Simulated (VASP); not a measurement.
# SiB in VASP: a series of runs, part 2 of 2

VASP 6.6.1. Earlier steps stand in the parts before.

### Step 6. Single point, PBE

INCAR

```
SYSTEM = SiB
ALGO = Normal ; EDIFF = 1E-6
ENCUT = 500 ; GGA = PE
GGA_COMPAT = .FALSE. ; ISIF = 2
ISMEAR = 0 ; LASPH = .TRUE.
LCHARG = .FALSE. ; LREAL = .FALSE.
LWAVE = .FALSE. ; NBANDS = 15
NELM = 120 ; PREC = Accurate
SIGMA = 0.2
```

KPOINTS

```
k-points
0
G
  5 5 7
  0 0 0
```

POSCAR

```
SiB
1.0
    2.3864161904     -4.1236269343      0.0000000000
    2.3864161904      4.1236269343      0.0000000000
    0.0000000000      0.0000000000      2.4261036839
Si B
2 2
Direct
    0.7501239845      0.7501239845      0.0000000000
    0.2498760155      0.2498760155      0.0000000000
    0.0000000000      0.5000000000      0.0000000000
    0.5000000000      0.0000000000      0.0000000000
```

Potentials or basis: VASP PAW PBE potentials, release 64 (Si, B).

On the command line:

```
$ cat potpaw_PBE.64/Si/POTCAR potpaw_PBE.64/B/POTCAR > POTCAR
$ mpirun -np 1 vasp_std > vasp.out
```

OUTCAR:

```text
SYSTEM = SiB
   EDIFF = 1E-6
   ENCUT = 500
   GGA = PE
   ISIF = 2
   ISMEAR = 0
   LASPH = .TRUE.
   LREAL = .FALSE.
   NELM = 120
   PREC = Accurate

 ion  position               nearest neighbor table
   1  0.750  0.750  0.000-   3 2.06   4 2.06   2 2.39   2 2.39
   2  0.250  0.250  0.000-   3 2.06   4 2.06   1 2.39   1 2.39
   3  0.000  0.500  0.000-   1 2.06   2 2.06
   4  0.500  0.000  0.000-   1 2.06   2 2.06

  LATTYP: Found a base centered orthorhombic cell.
 ALAT       =     4.7728323808
 B/A-ratio  =     1.7279579945
 C/A-ratio  =     0.5083152917

  Lattice vectors:

 A1 = (   2.3864161904,  -4.1236269343,   0.0000000000)
 A2 = (   2.3864161904,   4.1236269343,   0.0000000000)
 A3 = (   0.0000000000,   0.0000000000,   2.4261036839)

Analysis of symmetry for initial positions (statically):
=====================================================================
 Subroutine PRICEL returns:
 Original cell was already a primitive cell.

 Routine SETGRP: Setting up the symmetry group for a
 base centered orthorhombic supercell.

 Subroutine GETGRP returns: Found  8 space group operations
 (whereof  8 operations were pure point group operations)
 out of a pool of  8 trial point group operations.

The static configuration has the point symmetry D_2h.

Analysis of symmetry for dynamics (positions and initial velocities):
=====================================================================
 Subroutine PRICEL returns:
 Original cell was already a primitive cell.

 Routine SETGRP: Setting up the symmetry group for a
 base centered orthorhombic supercell.

 Subroutine GETGRP returns: Found  8 space group operations
 (whereof  8 operations were pure point group operations)
 out of a pool of  8 trial point group operations.

The dynamic configuration has the point symmetry D_2h.

 Subroutine INISYM returns: Found  8 space group operations
 (whereof  8 operations are pure point group operations),
 and found     1 'primitive' translations

[... 132 lines left out ...]
  volume of cell :       47.75
 maximum number of plane-waves:      1227
   NGX = 17   NGY = 17   NGZ =  9

 number of electron      13.9999999 magnetization

 Free energy of the ion-electron system (eV)
  ---------------------------------------------------
  ext. energy  EPLUGINS =         0.00000000
  ---------------------------------------------------
  free energy    TOTEN  =       -19.85153505 eV

  energy without entropy =      -19.83471142  energy(sigma->0) =      -19.84312324

 E-fermi :   7.1762     XC(G=0): -10.9953

 val. band max:        7.1639705541   @ k =   0.0000   0.0000   0.4286
 cond. band min:       7.2201540041   @ k =   0.2000  -0.0000   0.4286
 fundamental gap:      0.0561834500
 Fermi energy:         7.1762055544

 k-point     1 :       0.0000    0.0000    0.0000
  band No.  band energies     occupation
      1      -6.4048      2.00000
      2       0.0380      2.00000
      3       1.0481      2.00000
      4       1.1413      2.00000
      5       1.8303      2.00000
      6       1.9710      2.00000
      7       3.2121      2.00000
      8      12.1399      0.00000
      9      13.6010      0.00000
     10      14.1644      0.00000
     11      15.9596      0.00000
     12      16.0828      0.00000
     13      16.8528      0.00000
     14      17.9122      0.00000
[... 401 lines left out ...]
      2      -0.5604      2.00000
      3      -0.2867      2.00000
      4       3.7219      2.00000
      5       4.2155      2.00000
      6       5.9906      2.00000
      7       7.5649      0.00599
      8       7.6350      0.00118
      9       8.8918      0.00000
     10      10.0236      0.00000
     11      10.1759      0.00000
     12      13.7511      0.00000
     13      14.3409      0.00000
     14      15.3216      0.00000
     15      16.1297      0.00000

 [... further k-points ...]

------------------------ aborting loop because EDIFF is reached ----------------------------------------

  FORCE on cell =-STRESS in cart. coord.  units (eV):
  Direction    XX          YY          ZZ          XY          YZ          ZX
  --------------------------------------------------------------------------------------
  -------------------------------------------------------------------------------------
  Total        0.0340044     -0.0525722      0.0261819      0.0000000      0.0000000      0.0000000
  in kB        1.1409887     -1.7640122      0.8785116      0.0000000      0.0000000      0.0000000
  external PRESSURE =       0.0851627 kB  Pullay stress =       0.0000000 kB

 VOLUME and BASIS-vectors are now :
 -----------------------------------------------------------------------------
  energy-cutoff  :      500.00
  volume of cell :       47.75
      direct lattice vectors                 reciprocal lattice vectors
     2.386416190 -4.123626934  0.000000000     0.209519195 -0.121252482  0.000000000
     2.386416190  4.123626934  0.000000000     0.209519195  0.121252482  0.000000000
     0.000000000  0.000000000  2.426103684     0.000000000  0.000000000  0.412183538

 POSITION                                       TOTAL-FORCE (eV/Angst)
 -----------------------------------------------------------------------------------
      3.58022      0.00000      0.00000        -0.012216     -0.000000     -0.000000
      1.19262      0.00000      0.00000         0.012216     -0.000000      0.000000
      1.19321      2.06181      0.00000         0.000000     -0.000000      0.000000
      1.19321     -2.06181      0.00000         0.000000      0.000000      0.000000
 -----------------------------------------------------------------------------------
    total drift:                               -0.000000     -0.000000     -0.000000

  FREE ENERGIE OF THE ION-ELECTRON SYSTEM (eV)
  ---------------------------------------------------
  free  energy   TOTEN  =       -19.8515350512 eV

  energy  without entropy=      -19.8347114205  energy(sigma->0) =      -19.84312324
```

Run time: 13 s. Hardware: 1 thread of Intel Xeon (Emerald Rapids), shared host; peak memory 0.16 GiB.

Results:

| Quantity | Value |
| --- | --- |
| Free energy | -19.8515 eV |
| Pressure | 0.0 GPa |
| Largest force | 0.012 eV/Å |
| Band gap on the k mesh | zero (bands 7 and 8 overlap by 3.46 eV) |

Forces on the atoms (eV/Å):
```
Si  -0.012  0.000  0.000
Si   0.012  0.000  0.000
B    0.000  0.000  0.000
B    0.000  0.000  0.000
```

Stress tensor (GPa, compression positive):
```
 0.11  0.00  0.00
 0.00 -0.18  0.00
 0.00  0.00  0.09
```

Levels at points of the mesh, in eV from the Fermi level:
```tsv
k point	band 3	band 4	band 5	band 6	band 7	band 8	band 9	band 10	band 11	band 12
(0.00, 0.00, 0.00)	-6.13	-6.03	-5.35	-5.21	-3.96	4.96	6.42	6.99	8.78	8.91
```

Caveat: the k points lie up to 0.37 Å⁻¹ apart, too coarse for converged energies and pressures of a metal.

### Step 7. Overview

| cell | k mesh | gap on the mesh (eV) | pressure (GPa) | largest force (eV/Å) |
| --- | --- | --- | --- | --- |
| a = 2.585, b = 2.585, c = 2.963 Å, 2 atoms, atomic positions A | 7 × 7 × 6 | none | -0.3 | - |
| a = 2.430, b = 2.430, c = 4.082 Å, 2 atoms, atomic positions B | 7 × 7 × 6 | none | -0.1 | - |
| a = 2.383, b = 2.383, c = 4.177 Å, 2 atoms, atomic positions C | 8 × 8 × 4 | none | 0.1 | 0.03 |
| a = 3.053, b = 3.053, c = 2.345 Å, 2 atoms, atomic positions D | 6 × 6 × 9 | none | 0.0 | - |
| a = 4.764, b = 4.764, c = 2.426 Å, angles 90.0, 90.0, 119.9°, 4 atoms, atomic positions E | 5 × 5 × 7 | none | 0.0 | 0.01 |

Alike in all rows: task single point; level PBE; potentials or basis VASP PAW PBE potentials, release 64 (Si, B); no spin polarisation; cutoff (eV) 500; smearing gaussian 0.2 eV.

Caveats: some runs use coarse meshes; an odd number of electrons without spin polarisation forces a metal (at least some runs); a magnetic or distorted state may lie lower (at least some runs).

Absolute energies hang on the potentials; compare differences alone.

The gap in the log of VASP goes by the Fermi energy; the results here count the filled bands.